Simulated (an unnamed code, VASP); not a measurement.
CdSe in VASP and in the unnamed code

```
Cd Se
1.0
     4.34001    0.00000    0.00000
    -2.17000    3.75856    0.00000
     0.00000    0.00000    7.07843
Cd Se
2 2
Direct
  0.66667 0.33333 0.49998
  0.33333 0.66667 0.99998
  0.66667 0.33333 0.87588
  0.33333 0.66667 0.37588
```

Change from the starting cell: strained cell.

Alike in both runs: functional LDA; k mesh 9 × 9 × 4; occupations gaussian, width 0.02 eV; no spin polarisation.

The unnamed code relaxed the structure, and its values are those at the end. VASP's run is a single point on that final structure, the one shown.

|  | VASP | unnamed code |
| --- | --- | --- |
| version | VASP 6.6.1 | unnamed code |
| potentials or method | VASP PAW LDA potentials, release 64 (Cd, Se), cutoff 520 eV | scalar-relativistic, plane waves, PAW |
| valence electrons in the cell | 36 | 72 |

The unnamed code gave:

```
gap on the k mesh at the Fermi level (eV) : 0.33
least direct gap on the mesh (eV)         : 0.33
pressure (GPa)                            : -3.1
```

Problem. Estimate VASP's values.

Solution. gap on the k mesh at the Fermi level (eV): 0.36; least direct gap on the mesh (eV): 0.36; pressure (GPa): -2.7.

LDA's correlation is that of Perdew and Zunger in VASP and of Perdew and Wang (1992) in the unnamed code. VASP's potentials hold 36 valence electrons a cell and the unnamed code's 72, so a difference there can come from the potentials and not from the codes. The unnamed code's warnings: stress scf threshold loose.

How long it took:

|  | VASP | unnamed code |
| --- | --- | --- |
| wall time | not given | 16 s |
| run on | 1 core | 2 threads |
| processor | Intel Xeon Platinum 8375C (Ice Lake) | Intel Xeon Platinum 8488C (Sapphire Rapids) |
| launch command | `mpirun -np 1 vasp_std > vasp.out` | `dft run input.yaml --threads 2 --pin off --max-ram 6144MiB --backend cpu --events-out ev --progress --plain --runs-dir out` |

Each time is that of a single run on a shared host, so it is rough. The unnamed code's time covers its whole relaxation, of 2 steps. The unnamed code was a development build. These times show the scale of the cost.
